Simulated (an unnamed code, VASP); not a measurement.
## One calculation of W, two programs

POSCAR

```
W
1.0
    0.0000000000      1.9784476796      2.0387049694
    1.9784476796      0.0000000000      2.0387049694
    1.9784476796      1.9784476796      0.0000000000
W
1
Direct
    0.0000000000      0.0000000000      0.0000000000
```

File INCAR.step1:

```
SYSTEM = W
ALGO = Normal
EDIFF = 1E-5
ENCUT = 550
GGA = PE
GGA_COMPAT = .FALSE.
ISMEAR = 0
LASPH = .TRUE.
LCHARG = .FALSE.
LREAL = .FALSE.
LWAVE = .TRUE.
NBANDS = 13
NELM = 120
PREC = Accurate
SIGMA = 0.15
```

File INCAR.step2:

```
SYSTEM = W
ALGO = Normal
EDIFF = 1E-6
ENCUT = 550
GGA_COMPAT = .FALSE.
ISIF = 2
ISMEAR = 0
ISTART = 1
LASPH = .TRUE.
LCHARG = .FALSE.
LMIXTAU = .TRUE.
LREAL = .FALSE.
LWAVE = .FALSE.
METAGGA = R2SCAN
NBANDS = 13
NELM = 120
PREC = Accurate
SIGMA = 0.15
```

File KPOINTS:

```
k-points
0
G
  26 26 26
  0 0 0
```

Input for the unnamed code:

```yaml
crystal:
  lattice:
    - [0.0, 1.9784476796, 2.0387049694]
    - [1.9784476796, 0.0, 2.0387049694]
    - [1.9784476796, 1.9784476796, 0.0]
  atoms:
    - { symbol: W, position: [0.0, 0.0, 0.0] }
basis:
  ecutwfc: 500
kpoints:
  mp_grid: { grid: [26, 26, 26] }
hamiltonian:
  xc: r2scan
scf:
  occupations: { method: gaussian, width: 0.15 }
output:
  forces: true
  stress: true
  eigenvalues: true
```

Change from the starting cell: strain -0.015 along x and y, +0.015 along z, atoms carried along.

Alike in both runs: task single point; functional r2SCAN; k mesh 26 × 26 × 26; occupations gaussian, width 0.15 eV; no spin polarisation.

|  | VASP | unnamed code |
| --- | --- | --- |
| version | VASP 6.6.1 | unnamed code |
| potentials or method | VASP PAW PBE potentials, release 64 (W_sv) | scalar-relativistic, plane waves, PAW |
| plane-wave cutoff (eV) | 550 | 500 |
| valence electrons in the cell | 14 | 14 |

|  | VASP | unnamed code | unnamed code less VASP |
| --- | --- | --- | --- |
| gap on the k mesh at the Fermi level (eV) | none | none | - |
| pressure (GPa) | 6.0 | 4.7 | -1.25 |
| traceless stress, the component that is largest in VASP (GPa) | 7.40 | 7.31 | -0.088 |

VASP's potentials were made for PBE, not for r2SCAN. A gap of «none» marks a metal or a gap that the smearing closes. The functional is the same, so the differences come from potentials, cutoffs and numerics.

Neither program's run includes spin-orbit coupling.

Time and hardware:

|  | unnamed code | VASP |
| --- | --- | --- |
| wall time | 8.7 s | not given |
| run on | 2 threads | 1 core |
| processor | virtual AMD Turin (Zen 5) | virtual AMD Turin |
| launch command | `dft run input.yaml --threads 2 --pin off --max-ram 5120MiB --backend cpu --events-out ev --progress --plain --runs-dir out` | `mpirun -np 1 vasp_std > vasp.out` |

Each time is that of a single run on a shared host, so it is rough. A time includes anything else that the run computed. The unnamed code was a development build.
